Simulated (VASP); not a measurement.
A run of VASP 6.6.1 is set up as follows.

Contents of INCAR:

```
PREC     = Accurate       # precision mode
ENCUT    = 600            # plane-wave cutoff, eV
EDIFF    = 1E-6           # SCF threshold, eV
ISMEAR   = -1             # smearing method
SIGMA    = 0.02           # smearing width, eV
LREAL    = False          # projectors in reciprocal space
LASPH    = True           # aspherical terms in the spheres
NELM     = 120            # most SCF steps
ALGO     = Normal         # electronic algorithm
ISIF     = 2              # what is computed and relaxed
LWAVE    = False          # write WAVECAR
LCHARG   = False          # write CHGCAR
GGA      = PS             # functional
NBANDS   = 22             # bands
GGA_COMPAT= False
```

Contents of KPOINTS:

```
Automatic mesh
0
Gamma
  6 6 3
```

File POSCAR:

```
CsN
1.0
    4.3777303828      0.0000000000      0.0000000000
   -2.1888651914      3.7912257225      0.0000000000
    0.0000000000      0.0000000000      7.3150544230
Cs N
2 2
Direct
    0.3333333333      0.6666666667      0.0101341501
    0.6666666667      0.3333333333      0.5101341501
    0.3333333333      0.6666666667      0.3648658499
    0.6666666667      0.3333333333      0.8648658499
```

Potentials or basis: VASP PAW PBE potentials, release 64 (Cs_sv, N).

Launch:

```bash
$ cat potpaw_PBE.64/Cs_sv/POTCAR potpaw_PBE.64/N/POTCAR > POTCAR
$ mpirun -np 1 vasp_std > vasp.out
```

Task: What does it give for the largest force?

Result: 0.027 eV/Å.

Task: Estimate the band gap on the k mesh.

Result: Zero (bands 14 and 15 overlap by 0.68 eV).

Task: Predict the pressure.

Result: 0.3 GPa.

Forces in eV/Å, atoms in the order of the input:
```
Cs   0.000  0.000 -0.027
Cs   0.000  0.000 -0.027
N    0.000  0.000  0.027
N    0.000  0.000  0.027
```

Caveat: the PAW data sets were made with another functional, which shifts forces and pressure a little; spin-orbit coupling is left out, which moves the levels of the heavy elements.

Cost: the PBEsol single point behind this (4 atoms in its input) needed 36 s (wall time) on one MPI rank of Intel Xeon 8481C. The host was shared, so the time is rough.
